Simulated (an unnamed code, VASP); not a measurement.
Au in VASP and in the unnamed code

```
Au
1.0
     1.41131   -2.55593   -0.02390
     1.41131    2.55593    0.02390
     0.00000    0.04575    4.89317
Au
2
Cartesian
  1.4113 -0.8337 1.2154
  1.4113 0.8794 3.6778
```

Change from the starting cell: strain +0.0187 x Voigt [0, 0, 0, 1, 0, 0], atoms carried along.

Alike in both runs: task single point; functional PBEsol; k mesh 20 × 20 × 10; occupations gaussian, width 0.15 eV; no spin polarisation.

```csv
,VASP,unnamed code
version,VASP 6.6.1,unnamed code
potentials or method,"VASP PAW PBE potentials, release 64 (Au)","scalar-relativistic, plane waves, PAW"
plane-wave cutoff (eV),500,420
valence electrons in the cell,22,38
```

```tsv
	VASP	unnamed code	unnamed code less VASP
gap on the k mesh at the Fermi level (eV)	none	none	-
pressure (GPa)	-5.5	-5.2	+0.24
traceless stress, the component that is largest in VASP (GPa)	1.32	1.33	+0.009
rms of the force components (eV/Å)	0.007	0.007	0.0000
```

VASP's potentials were made for PBE, not for PBEsol. Atom by atom the forces differ by 0.000 eV/Å (rms over components). A gap of «none» marks a metal or a gap that the smearing closes. VASP's potentials hold 22 valence electrons a cell and the unnamed code's 38, so a difference there can come from the potentials and not from the codes.

Spin-orbit coupling is off throughout.

Time and hardware:

|  | VASP | unnamed code |
| --- | --- | --- |
| wall time | not given | 16 s |
| run on | 1 core | 1 thread |
| processor | virtual AMD Turin | Intel Xeon 6975P-C (Granite Rapids) |
| launch command | `mpirun -np 1 vasp_std > vasp.out` | `dft run input.yaml --threads 1 --pin off --max-ram 2560MiB --backend cpu --events-out ev --progress --plain --runs-dir out` |

Each run was timed once on a host shared with other jobs, which can slow it. A run may also have computed things that aren't shown. The unnamed code was a development build.
